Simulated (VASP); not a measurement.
The system is TiB2.

```
CELL_PARAMETERS angstrom
3.02920 0.00000 0.00000
-1.51460 2.62336 0.00000
0.00000 0.00000 3.22840
ATOMIC_POSITIONS crystal
Ti 0.00000 0.00000 0.00000
B 0.66667 0.33333 0.50000
B 0.33333 0.66667 0.50000
```

Base run:

```yaml
Program: VASP 6.6.1
Functional: LDA
Potentials_or_basis: VASP PAW LDA potentials, release 64 (Ti_sv, B_h)
Cutoff: 1230 eV
k_mesh: 10 × 10 × 8
Occupations: fermi-dirac, width 0.05 eV
Spin: no spin polarisation
Hubbard_terms: Ti d U = 3.0 eV
```

Its results: band gap on the k mesh zero (bands 9 and 10 overlap by 0.59 eV); pressure -4.7 GPa.

Question: The run is repeated on the same cell with these changes: hubbard terms from Ti d U = 3.0 eV to Ti d U = 2.0 eV. What comes out?

Answer: Band gap on the k mesh zero (bands 9 and 10 overlap by 0.58 eV); pressure -6.7 GPa.

Caveats: the cell stands under tension; U without spin polarisation on a metal has little footing; the U is typed as a test and isn't derived for this compound.

Time and hardware: of two timed runs behind this (LDA+U single point; inputs of 3 atoms), the shorter needed 47 s of wall time and the longer 56 s, on one MPI rank of AMD EPYC 9R45 (Zen 5). Launch command: `mpirun -np 1 vasp_std > vasp.out`. The hosts were shared, so the times are rough.
